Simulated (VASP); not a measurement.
# SrCl2 (Fm-3m) in VASP: settings compared

The runs below take SrCl2 through single point, with PBE, HSE06.

Program: VASP 6.6.1. These are calculated values, not measurements. Logs are shortened: lines on timing, memory, paths and dates and some standing lists are left out, and cuts for length are marked.

### 1 The cell of the first run

It takes space group Fm-3m (No. 225, cubic). The conventional cell has a = 6.995 Å, b = 6.995 Å, c = 6.995 Å, α = 90.00°, β = 90.00°, γ = 90.00°. Sr (site symmetry m-3m) has 8 Cl at 3.03 Å within 4.0 Å. Cl (site symmetry -43m) has 4 Sr at 3.03 Å and 6 Cl at 3.50 Å within 4.0 Å.

### 2 Single point, PBE

INCAR

```
SYSTEM = SrCl2
PREC     = Accurate       ! precision mode
ENCUT    = 520            ! plane-wave cutoff, eV
EDIFF    = 1E-6           ! SCF threshold, eV
ISMEAR   = 0              ! smearing method
SIGMA    = 0.01           ! smearing width, eV
LREAL    = .False.        ! projectors in reciprocal space
LASPH    = .True.         ! aspherical terms in the spheres
NELM     = 60             ! most SCF steps
ALGO     = Normal         ! electronic algorithm
ISIF     = 2              ! what is computed and relaxed
LWAVE    = .False.        ! write WAVECAR
LCHARG   = .True.         ! write CHGCAR
GGA      = PE             ! functional
LELF     = .True.         ! ELF
LVHAR    = .True.       
NBANDS   = 19             ! bands
```

KPOINTS

```
regular mesh
0
Gamma
  6 6 6
  0 0 0
```

POSCAR

```
SrCl2
1.0
    0.0000000000      3.4976509436      3.4976509436
    3.4976509436      0.0000000000      3.4976509436
    3.4976509436      3.4976509436      0.0000000000
Sr Cl
1 2
Direct
    0.0000000000      0.0000000000      0.0000000000
    0.2500000000      0.2500000000      0.2500000000
    0.7500000000      0.7500000000      0.7500000000
```

Potentials or basis: VASP PAW PBE potentials, release 64 (Sr_sv, Cl).

Launch:

```
$ cat potpaw_PBE.64/Sr_sv/POTCAR potpaw_PBE.64/Cl/POTCAR > POTCAR
$ mpirun -np 1 vasp_std > vasp.out
```

OUTCAR:

```text
SYSTEM = SrCl2
   PREC = Accurate
   ENCUT = 520
   EDIFF = 1E-6
   ISMEAR = 0
   LREAL = .False.
   LASPH = .True.
   NELM = 60
   ISIF = 2
   GGA = PE

 ion  position               nearest neighbor table
   1  0.000  0.000  0.000-   3 3.03   3 3.03   3 3.03   2 3.03   3 3.03   2 3.03   2 3.03   2 3.03

   2  0.250  0.250  0.250-   1 3.03   1 3.03   1 3.03   1 3.03
   3  0.750  0.750  0.750-   1 3.03   1 3.03   1 3.03   1 3.03

  LATTYP: Found a face centered cubic cell.
 ALAT       =     6.9953018872

  Lattice vectors:

 A1 = (   0.0000000000,   3.4976509436,   3.4976509436)
 A2 = (   3.4976509436,   0.0000000000,   3.4976509436)
 A3 = (   3.4976509436,   3.4976509436,   0.0000000000)

Analysis of symmetry for initial positions (statically):
=====================================================================
 Subroutine PRICEL returns:
 Original cell was already a primitive cell.

 Routine SETGRP: Setting up the symmetry group for a
 face centered cubic supercell.

 Subroutine GETGRP returns: Found 48 space group operations
 (whereof 48 operations were pure point group operations)
 out of a pool of 48 trial point group operations.

The static configuration has the point symmetry O_h .

Analysis of symmetry for dynamics (positions and initial velocities):
=====================================================================
 Subroutine PRICEL returns:
 Original cell was already a primitive cell.

 Routine SETGRP: Setting up the symmetry group for a
 face centered cubic supercell.

 Subroutine GETGRP returns: Found 48 space group operations
 (whereof 48 operations were pure point group operations)
 out of a pool of 48 trial point group operations.

The dynamic configuration has the point symmetry O_h .

 Subroutine INISYM returns: Found 48 space group operations
 (whereof 48 operations are pure point group operations),
 and found     1 'primitive' translations

----------------------------------------------------------------------------------------

                                     Primitive cell

  volume of cell :      85.5775

  direct lattice vectors                    reciprocal lattice vectors
     0.000000000  3.497650944  3.497650944    -0.142953087  0.142953087  0.142953087
     3.497650944  0.000000000  3.497650944     0.142953087 -0.142953087  0.142953087
     3.497650944  3.497650944  0.000000000     0.142953087  0.142953087 -0.142953087

  length of vectors
     4.946425401  4.946425401  4.946425401     0.247602010  0.247602010  0.247602010

  position of ions in fractional coordinates (direct lattice)
     0.000000000  0.000000000  0.000000000
     0.250000000  0.250000000  0.250000000
     0.750000000  0.750000000  0.750000000

  ion indices of the primitive-cell ions
   primitive index   ion index
                 1           1
                 2           2
                 3           3

----------------------------------------------------------------------------------------

 KPOINTS: regular mesh

Automatic generation of k-mesh.
 Grid dimensions read from file:
 generate k-points for:    6    6    6

 Generating k-lattice:

  Cartesian coordinates                     Fractional coordinates (reciprocal lattice)
    -0.023825515  0.023825515  0.023825515     0.166666667  0.000000000  0.000000000
     0.023825515 -0.023825515  0.023825515     0.000000000  0.166666667  0.000000000
     0.023825515  0.023825515 -0.023825515     0.000000000  0.000000000  0.166666667

  Length of vectors
     0.041267002  0.041267002  0.041267002

  Shift w.r.t. Gamma in fractional coordinates (k-lattice)
     0.000000000  0.000000000  0.000000000

 Subroutine IBZKPT returns following result:
 ===========================================

 Found     16 irreducible k-points:

 Following reciprocal coordinates:
            Coordinates               Weight
  0.000000  0.000000  0.000000      1.000000
  0.166667  0.000000  0.000000      8.000000
  0.333333  0.000000  0.000000      8.000000
  0.500000  0.000000  0.000000      4.000000
  0.166667  0.166667  0.000000      6.000000
  0.333333  0.166667  0.000000     24.000000
[... 8 lines left out ...]
 -0.333333  0.333333  0.166667     24.000000
 -0.333333  0.500000  0.166667     12.000000
   k-points           NKPTS =     16   k-points in BZ     NKDIM =     16   number of bands    NBANDS=     19
   number of dos      NEDOS =    301   number of ions     NIONS =      3
   total plane-waves  NPLWV =  64000
   dimension x,y,z NGX =    40 NGY =   40 NGZ =   40
   dimension x,y,z NGXF=    80 NGYF=   80 NGZF=   80
   ions per type =               1   2
   NGX,Y,Z   is equivalent  to a cutoff of  13.44, 13.44, 13.44 a.u.
   NGXF,Y,Z  is equivalent  to a cutoff of  26.89, 26.89, 26.89 a.u.
 SYSTEM =  SrCl2
   PREC   = accura    normal or accurate (medium, high low for compatibility)
   ISTART =      0    job   : 0-new  1-cont  2-samecut
   ICHARG =      2    charge: 1-file 2-atom 10-const
   ISPIN  =      1    spin polarized calculation?
   LNONCOLLINEAR =      F non collinear calculations
   LSORBIT =      F    spin-orbit coupling
   LASPH  =      T    aspherical Exc in radial PAW
   ENCUT  =  520.0 eV  38.22 Ry    6.18 a.u.   9.20  9.20  9.20*2*pi/ulx,y,z
   NELM   =     60;   NELMIN=  2; NELMDL= -5     # of ELM steps
   EDIFF  = 0.1E-05   stopping-criterion for ELM
   LREAL  =      F    real-space projection
   EDIFFG = 0.1E-04   stopping-criterion for IOM
   NSW    =      0    number of steps for IOM
   IBRION =     -1    ionic relax: 0-MD 1-quasi-New 2-CG
   NFREE  =      0    steps in history (QN), initial steepest desc. (CG)
   ISIF   =      2    stress and relaxation
   ISYM   =      2    0-nonsym 1-usesym 2-fastsym
   POTIM  = 0.5000    time-step for ionic-motion
   TEBEG  =    0.0;   TEEND  =   0.0 temperature during run
   PSTRESS=    0.0 pullay stress
   NELECT =      24.0000    total number of electrons
   NUPDOWN=      -1.0000    fix difference up-down
   EMIN   =  10.00;   EMAX   =-10.00  energy-range for DOS
   EFERMI =   0.00;   METHOD = LEGACY
   ISMEAR =     0;   SIGMA  =   0.01  broadening in eV -4-tet -1-fermi 0-gaus
   EFERMI_NEDOS =   21; number of points for ismear=-14 and -15
   IALGO  =     38    algorithm
   IMIX   =      4    mixing-type and parameters
     AMIX     =   0.40;   BMIX     =  1.00
     AMIX_MAG =   1.60;   BMIX_MAG =  1.00
  volume/ion in A,a.u.               =      28.53       192.50
  Fermi-wavevector in a.u.,A,eV,Ry     =   1.071582  2.024997 15.623409  1.148288
  Thomas-Fermi vector in A             =   2.207327
   LORBIT       =      0    0 simple, 1 ext, 2 COOP (PROOUT), +10 PAW based schemes
   GGA     = PE    functional components
   LHFCALC =     F    Hartree Fock is set to
   AEXX    =    0.0000 exact exchange contribution
   IVDW    =     0    specifies the selected vdW correction
   LEPSILON=     F    determine dielectric tensor
   LRPA    =     F    only Hartree local field effects (RPA)
 non-spin polarized calculation
 Gauss-broadening in eV      SIGMA  =   0.01
  energy-cutoff  :      520.00
  volume of cell :       85.58
 maximum number of plane-waves:      2332
 NGX is ok and might be reduce to    40

 number of electron      24.0000002 magnetization

 Free energy of the ion-electron system (eV)
  ---------------------------------------------------
  ext. energy  EPLUGINS =         0.00000000
  ---------------------------------------------------
  free energy    TOTEN  =       -12.78647773 eV

  energy without entropy =      -12.78647773  energy(sigma->0) =      -12.78647773

 E-fermi :   0.1592     XC(G=0):  -8.2486

 val. band max:        0.1004780406   @ k =   0.5000   0.5000   0.0000
 cond. band min:       5.4077010261   @ k =   0.0000   0.0000   0.0000
 fundamental gap:      5.3072229855
 Fermi energy:         0.1592052399

 k-point     1 :       0.0000    0.0000    0.0000
  band No.  band energies     occupation
      1     -32.8129      2.00000
      2     -14.8011      2.00000
      3     -14.8011      2.00000
      4     -14.8011      2.00000
      5     -13.1802      2.00000
      6     -12.3464      2.00000
[... 11 lines left out ...]
     18       9.1224      0.00000
     19       9.3668      0.00000

 k-point     2 :       0.1667    0.0000    0.0000
  band No.  band energies     occupation
      1     -32.8122      2.00000
      2     -14.8835      2.00000
      3     -14.8044      2.00000
      4     -14.8044      2.00000
      5     -13.0362      2.00000
      6     -12.4021      2.00000
[... 11 lines left out ...]
     18       8.8203      0.00000
     19       9.8832      0.00000

 k-point     3 :       0.3333    0.0000    0.0000
  band No.  band energies     occupation
      1     -32.8107      2.00000
      2     -15.0157      2.00000
      3     -14.8110      2.00000
      4     -14.8110      2.00000
      5     -12.8247      2.00000
      6     -12.4607      2.00000
[... 11 lines left out ...]
     18       8.6533      0.00000
     19       9.1710      0.00000

 k-point     4 :       0.5000    0.0000    0.0000
  band No.  band energies     occupation
      1     -32.8099      2.00000
      2     -15.0707      2.00000
      3     -14.8143      2.00000
      4     -14.8143      2.00000
      5     -12.7886      2.00000
      6     -12.4269      2.00000
[... 231 lines left out ...]
     18       8.7745      0.00000
     19       9.8645      0.00000

 k-point    15 :      -0.3333    0.3333    0.1667
  band No.  band energies     occupation
      1     -32.8092      2.00000
      2     -15.0118      2.00000
      3     -14.9486      2.00000
      4     -14.8263      2.00000
      5     -12.5975      2.00000
      6     -12.5097      2.00000
[... 11 lines left out ...]
     18       9.2034      0.00000
     19       9.9651      0.00000

 k-point    16 :      -0.3333    0.5000    0.1667
  band No.  band energies     occupation
      1     -32.8089      2.00000
      2     -15.0609      2.00000
      3     -14.9132      2.00000
      4     -14.8329      2.00000
      5     -12.5881      2.00000
      6     -12.4913      2.00000
[... 11 lines left out ...]
     18       9.5983      0.00000
     19      10.0606      0.00000

------------------------ aborting loop because EDIFF is reached ----------------------------------------

  FORCE on cell =-STRESS in cart. coord.  units (eV):
  Direction    XX          YY          ZZ          XY          YZ          ZX
  --------------------------------------------------------------------------------------
  -------------------------------------------------------------------------------------
  Total        0.4126999      0.4126999      0.4126999      0.0000000     -0.0000000      0.0000000
  in kB        7.7265488      7.7265488      7.7265488      0.0000000     -0.0000000      0.0000000
  external PRESSURE =       7.7265488 kB  Pullay stress =       0.0000000 kB

 VOLUME and BASIS-vectors are now :
 -----------------------------------------------------------------------------
  energy-cutoff  :      520.00
  volume of cell :       85.58
      direct lattice vectors                 reciprocal lattice vectors
     0.000000000  3.497650944  3.497650944    -0.142953087  0.142953087  0.142953087
     3.497650944  0.000000000  3.497650944     0.142953087 -0.142953087  0.142953087
     3.497650944  3.497650944  0.000000000     0.142953087  0.142953087 -0.142953087

 POSITION                                       TOTAL-FORCE (eV/Angst)
 -----------------------------------------------------------------------------------
      0.00000      0.00000      0.00000         0.000000      0.000000      0.000000
      1.74883      1.74883      1.74883         0.000000      0.000000      0.000000
      5.24648      5.24648      5.24648        -0.000000     -0.000000     -0.000000
 -----------------------------------------------------------------------------------
    total drift:                               -0.000000     -0.000000      0.000000

  FREE ENERGIE OF THE ION-ELECTRON SYSTEM (eV)
  ---------------------------------------------------
  free  energy   TOTEN  =       -12.7864777255 eV

  energy  without entropy=      -12.7864777255  energy(sigma->0) =      -12.78647773
```

Run time: 42 s. Hardware: 1 thread of Intel Xeon Platinum 8375C at 2.90GHz (Ice Lake), shared host; peak memory 0.23 GiB.

Results:

```yaml
Free_energy: -12.7865 eV
Pressure: 0.8 GPa
Band_gap_on_the_k_mesh: 5.31 eV (least direct gap 5.51 eV)
```

A k mesh can miss the band edges. PBE gaps usually lie below the measured ones, often by a third to a half.

### 3 Single point, HSE06

POSCAR is that of step 2.

INCAR.step1

```
ALGO = Normal ; EDIFF = 1E-5
ENCUT = 520 ; GGA = PE
ISIF = 2 ; ISMEAR = 0
LASPH = True ; LREAL = False
LWAVE = True ; NBANDS = 19
NELM = 80 ; PREC = Accurate
SIGMA = 0.01
```

INCAR.step2

```
ALGO = Normal ; EDIFF = 1E-7
ENCUT = 520 ; GGA = PE
HFSCREEN = 0.2079 ; ISIF = 2
ISMEAR = 0 ; ISTART = 1
LASPH = True ; LCHARG = True
LELF = True ; LHFCALC = True
LREAL = False ; LVHAR = True
LWAVE = False ; NBANDS = 19
NELM = 80 ; PREC = Accurate
PRECFOCK = Normal ; SIGMA = 0.01
```

KPOINTS

```
k-points
0
Gamma
  4 4 4
```

Potentials or basis: VASP PAW PBE potentials, release 64 (Sr_sv, Cl).

Launch:

```
$ cat potpaw_PBE.64/Sr_sv/POTCAR potpaw_PBE.64/Cl/POTCAR > POTCAR
$ cp INCAR.step1 INCAR
$ mpirun -np 1 vasp_std > vasp.out
$ cp INCAR.step2 INCAR
$ mpirun -np 1 vasp_std > vasp.out
```

It took 25 min on 1 thread of Intel Xeon Platinum 8375C at 2.90GHz (Ice Lake), shared host; peak memory 0.34 GiB.

It converged, with:

| Property | Result |
| --- | --- |
| Free energy | -14.8130 eV |
| Pressure | 0.3 GPa |
| Band gap on the k mesh | 6.58 eV (least direct gap 6.82 eV) |

Levels at points of the mesh, in eV from the valence-band top:
```csv
k point,band 8,band 9,band 10,band 11,band 12,band 13,band 14,band 15,band 16,band 17
"(0.00, 0.00, 0.00)",-2.25,-2.25,-0.36,-0.36,-0.36,6.58,7.52,7.52,10.36,10.36
"(0.50, 0.00, 0.00)",-1.64,-1.57,-1.39,-1.12,-1.12,8.18,8.18,9.05,9.10,10.21
"(0.50, 0.50, 0.00)",-2.02,-2.02,-0.41,-0.41,0.00,6.82,8.53,9.18,9.57,9.57
```

Caveat: the PAW data sets were made with another functional, which shifts forces and pressure a little.
